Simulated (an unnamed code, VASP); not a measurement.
K in VASP and in the unnamed code

```
CELL_PARAMETERS angstrom
3.68300 0.00000 0.00000
0.00000 3.68300 0.00000
0.00000 0.00000 5.58931
ATOMIC_POSITIONS crystal
K 0.00000 0.00000 0.00000
```

Alike in both runs: task single point; functional r2SCAN; k mesh 12 × 12 × 12; occupations gaussian, width 0.15 eV; no spin polarisation.

|  | VASP | unnamed code |
| --- | --- | --- |
| version | VASP 6.6.1 | unnamed code |
| potentials or method | VASP PAW PBE potentials, release 64 (K_sv) | scalar-relativistic, plane waves, PAW |
| plane-wave cutoff (eV) | 520 | 500 |
| valence electrons in the cell | 9 | 9 |

```tsv
	VASP	unnamed code	unnamed code less VASP
gap on the k mesh at the Fermi level (eV)	none	none	-
pressure (GPa)	1.1	1.1	+0.01
traceless stress, the component that is largest in VASP (GPa)	-2.38	-2.38	+0.007
```

VASP's potentials were made for PBE, not for r2SCAN. A gap of «none» marks a metal or a gap that the smearing closes. With one functional, cell and mesh, what is left measures potentials, basis and numerics.

Run times:

|  | VASP | unnamed code |
| --- | --- | --- |
| wall time | not given | 4.8 s |
| run on | 1 core | 1 thread |
| processor | Intel Xeon Platinum 8488C (Sapphire Rapids) | AMD EPYC 9R45 (Zen 5) |
| launch command | `mpirun -np 1 vasp_std > vasp.out` | `dft run input.yaml --threads 1 --pin off --max-ram 2048MiB --backend cpu --events-out ev --progress --plain --runs-dir out` |

Each run was timed once on a host shared with other jobs, which can slow it. A time includes anything else that the run computed. The unnamed code was a development build.
